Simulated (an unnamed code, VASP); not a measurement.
## Two plane-wave programs on CdF2

The input INCAR:

```
ALGO = Normal
EDIFF = 1E-7
ENCUT = 520
GGA = PE
ISIF = 2
ISMEAR = -1
LASPH = T
LCHARG = F
LREAL = F
LWAVE = F
NBANDS = 20
NELM = 100
PREC = Accurate
SIGMA = 0.02
```

The input KPOINTS:

```
k-points
0
Gamma
  8 8 8
```

Contents of POSCAR:

```
CdF2
1.0
    0.0000000000      2.6941776783      2.6672359015
    2.6941776783      0.0000000000      2.6672359015
    2.6941776783      2.6941776783      0.0000000000
Cd F
1 2
Direct
    0.0000000000      0.0000000000      0.0000000000
    0.2500000000      0.2500000000      0.2500000000
    0.7500000000      0.7500000000      0.7500000000
```

Input for the unnamed code:

```yaml
crystal:
  lattice:
    - [0.0, 2.6941776783, 2.6672359015]
    - [2.6941776783, 0.0, 2.6672359015]
    - [2.6941776783, 2.6941776783, 0.0]
  atoms:
    - { symbol: Cd, position: [0.0, 0.0, 0.0] }
    - { symbol: F, position: [0.25, 0.25, 0.25] }
    - { symbol: F, position: [0.75, 0.75, 0.75] }
kpoints:
  mp_grid: { grid: [8, 8, 8] }
  band_path:
    path:
      - [0.0, 0.0, 0.0]
      - [0.5, 0.0, 0.5]
      - [0.625, 0.25, 0.625]
      - [0.375, 0.375, 0.75]
      - [0.5, 0.5, 0.5]
      - [0.5, 0.25, 0.75]
      - [0.239583, -0.5, -0.260417]
    npoints: 1
hamiltonian:
  xc: pbe
scf:
  occupations: { method: fermi_dirac, width: 0.02 }
  n_extra_bands: 4
output:
  forces: true
  stress: true
  eigenvalues: true
```

Change from the starting cell: uniaxial_z strain -1.0%.

Alike in both runs: task single point; functional PBE; k mesh 8 × 8 × 8; occupations fermi-dirac, width 0.02 eV; no spin polarisation.

|  | VASP | unnamed code |
| --- | --- | --- |
| version | VASP 6.6.1 | unnamed code |
| potentials or method | VASP PAW PBE potentials, release 64 (Cd, F) | plane waves, PAW |
| plane-wave cutoff (eV) | 520 | 420 |
| valence electrons in the cell | 26 | 34 |

|  | VASP | unnamed code | unnamed code less VASP |
| --- | --- | --- | --- |
| gap on the k mesh at the Fermi level (eV) | 3.10 | 3.13 | +0.033 |
| pressure (GPa) | 7.4 | 6.7 | -0.78 |
| traceless stress, the component that is largest in VASP (GPa) | 0.73 | 0.74 | +0.011 |

VASP's potentials hold 26 valence electrons a cell and the unnamed code's 34, so a difference there can come from the potentials and not from the codes.

Time and hardware:

|  | unnamed code | VASP |
| --- | --- | --- |
| wall time | 1.7 s | not given |
| run on | 2 threads | 1 core |
| processor | Arm Neoverse V1 | AMD EPYC 9R45 (Zen 5) |
| launch command | `dft run input.yaml --threads 2 --pin off --max-ram 2211MiB --backend cpu --events-out ev --progress --plain --runs-dir out` | `mpirun -np 1 vasp_std > vasp.out` |

Each run was timed once on a host shared with other jobs, which can slow it. A run may also have computed things that aren't shown. The unnamed code was a development build. These times show the scale of the cost.
